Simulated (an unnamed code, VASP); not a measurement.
# C in VASP and in the unnamed code

```
C
1.0
     5.03032    0.00000    0.00000
     0.00000    2.51516    0.00000
     0.00000    0.00000   20.82470
C
16
Direct
  0.88918 0.00085 0.35875
  0.61452 0.00082 0.35767
  0.51795 0.50083 0.39009
  0.98223 0.50084 0.39183
  0.25395 0.50082 0.42927
  0.74334 0.50083 0.44234
  0.74339 0.00082 0.48256
  0.25412 0.00082 0.47447
  0.49554 0.00081 0.52569
  0.00630 0.00080 0.51760
  0.00634 0.50079 0.55782
  0.49574 0.50080 0.57089
  0.76744 0.50078 0.60832
  0.23171 0.50079 0.61007
  0.13515 0.00079 0.64251
  0.86050 0.00075 0.64140
```

Alike in both runs: functional PBE; dispersion D3(BJ); k mesh 6 × 10 × 1; occupations gaussian, width 0.03 eV; no spin polarisation.

The unnamed code relaxed the structure, and its values are those at the end. VASP's run is a single point on that final structure, the one shown.

```csv
,VASP,unnamed code
version,VASP 6.6.1,unnamed code
potentials or method,"VASP PAW PBE potentials, release 64 (C)","scalar-relativistic, plane waves, PAW"
plane-wave cutoff (eV),520,420
valence electrons in the cell,64,64
```

|  | VASP | unnamed code | unnamed code less VASP |
| --- | --- | --- | --- |
| gap on the k mesh at the Fermi level (eV) | 1.17 | 1.17 | -0.002 |
| least direct gap on the mesh (eV) | 1.81 | 1.81 | -0.002 |
| rms of the force components (eV/Å) | 0.022 | 0.003 | -0.0192 |

The unnamed code's warnings: displaced walk ended near start symmetry, relaxation start displaced, xc potential rough in thin density.

Cost of the runs:

|  | VASP | unnamed code |
| --- | --- | --- |
| wall time | not given | 55 s |
| run on | 1 core | 4 threads |
| processor | virtual AMD Turin | Intel Xeon 6975P-C (Granite Rapids) |
| launch command | `mpirun -np 1 vasp_std > vasp.out` | `dft run input.yaml --threads 4 --pin off --max-ram 10240MiB --backend cpu --events-out ev --progress --plain --runs-dir out` |

Each time is that of a single run on a host shared with other jobs, which can slow it. The unnamed code's time covers its whole relaxation, of 8 steps. The unnamed code was a development build.
